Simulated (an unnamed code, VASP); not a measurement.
**One calculation of NaH, two programs**

The input INCAR:

```
PREC = Accurate
ENCUT = 600
EDIFF = 1E-7
ISMEAR = 0
SIGMA = 0.1
LREAL = F
LASPH = T
NELM = 80
ALGO = Normal
ISIF = 3
LWAVE = F
LCHARG = F
GGA = PE
IBRION = 2
NSW = 90
EDIFFG = -0.04
```

KPOINTS

```
regular mesh
0
Gamma
  6 6 6
```

Contents of POSCAR:

```
NaH
1.0
    5.2656399600      0.0000000000      0.0000000000
   -2.6328199800      4.5601779700      0.0000000000
    0.0000000000      0.0000000000      2.9498133500
Na H
3 3
Direct
    0.0000000000      0.0000000000      0.0000000000
    0.3333333300      0.6666666700      0.5000000000
    0.6666666700      0.3333333300      0.5000000000
    0.5000000000      0.0000000000      0.0000000000
    0.5000000000      0.5000000000      0.0000000000
    0.0000000000      0.5000000000      0.0000000000
```

Input for the unnamed code:

```yaml
crystal:
  lattice:
    - [5.26563996, 0.0, 0.0]
    - [-2.63281998, 4.56017797, 0.0]
    - [0.0, 0.0, 2.94981335]
  atoms:
    - { symbol: Na, position: [0.0, 0.0, 0.0] }
    - { symbol: Na, position: [0.33333333, 0.66666667, 0.5] }
    - { symbol: Na, position: [0.66666667, 0.33333333, 0.5] }
    - { symbol: H, position: [0.5, 0.0, 0.0] }
    - { symbol: H, position: [0.5, 0.5, 0.0] }
    - { symbol: H, position: [0.0, 0.5, 0.0] }
basis:
  ecutwfc: 420
kpoints:
  mp_grid: { grid: [6, 6, 6] }
hamiltonian:
  xc: pbe
scf:
  occupations: { method: gaussian, width: 0.1 }
  lower_state_search: "off"
output:
  forces: true
  stress: true
  eigenvalues: true
relax:
  adjacent_minimum: "off"
  f_tol: 0.04
  max_steps: 70
  cell: { stress_tol: 0.4 }
```

Change from the starting cell: species swapped into the TaN type (P6/mmm, No. 191).

Alike in both runs: task relaxation of cell and atoms; functional PBE; k mesh 6 × 6 × 6; occupations gaussian, width 0.1 eV; no spin polarisation.

|  | VASP | unnamed code |
| --- | --- | --- |
| version | VASP 6.6.1 | unnamed code |
| potentials or method | VASP PAW PBE potentials, release 64 (Na_pv, H), cutoff 600 eV | scalar-relativistic, plane waves, PAW |
| valence electrons in the cell | 24 | 30 |

```tsv
	VASP	unnamed code	unnamed code less VASP
gap on the k mesh at the Fermi level, each at its own relaxed structure (eV)	1.16	1.15	-0.017
relaxed volume (Å³/atom)	15.35	15.29	-0.061
relaxed length of the cell vector where the two differ most in proportion (Å)	3.280	3.260	-0.0203
```

VASP's potentials hold 24 valence electrons a cell and the unnamed code's 30, so a difference there can come from the potentials and not from the codes.

Noted on VASP's run: the volume moved by over 15 %.

How long it took:

- unnamed code: 11 s of wall time on 1 thread of an Arm Neoverse V2, started by `dft run input.yaml --threads 1 --pin off --max-ram 2048MiB --backend cpu --events-out ev --progress --plain --runs-dir out`.

Each time is that of a single run on a shared host, so it is rough. The unnamed code's time covers its whole relaxation, of 5 steps. The unnamed code was a development build.
